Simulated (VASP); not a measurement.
Runs of VASP 6.6.1 on P. The structure is that of space group Im-3m (No. 229), or close to it. The cells are those of the table. This isn't the form of P at room conditions, which is orthorhombic.

```tsv
cell	k mesh	gap on the mesh (eV)	pressure (GPa)
a = 2.398 Å, angles 109.5°, 1 atom	24 × 24 × 24	none	(a)
a = 2.018 Å, angles 109.5°, 1 atom	24 × 24 × 24	none	392.2
a = 2.643 Å, angles 109.5°, 1 atom	24 × 24 × 24	none	0.0
a = 2.792 Å, angles 109.5°, 1 atom	8 × 8 × 8	none	-12.3
```

Alike in all rows: task single point; level r2SCAN+rVV10; potentials or basis VASP PAW PBE potentials, release 64 (P); no spin polarisation; cutoff (eV) 550; smearing gaussian 0.1 eV.

Problem. Estimate the missing entries.

Solution. (a) 47.3.

Caveats: the PAW data sets were made with another functional, which shifts forces and pressure a little; an odd number of electrons without spin polarisation forces a metal; a magnetic or distorted state may lie lower; the cell stands under pressure (at least some runs); the cell stands under tension (at least some runs).

A gap of «none» marks levels without a gap at the run's occupations.

Run times: 4 timed runs behind this took 28 s to 1.8 min of wall time each, on one MPI rank of Intel Xeon (Emerald Rapids) or Intel Xeon 8481C. Launch command: `mpirun -np 1 vasp_std > vasp.out`. The hosts were shared with other jobs.
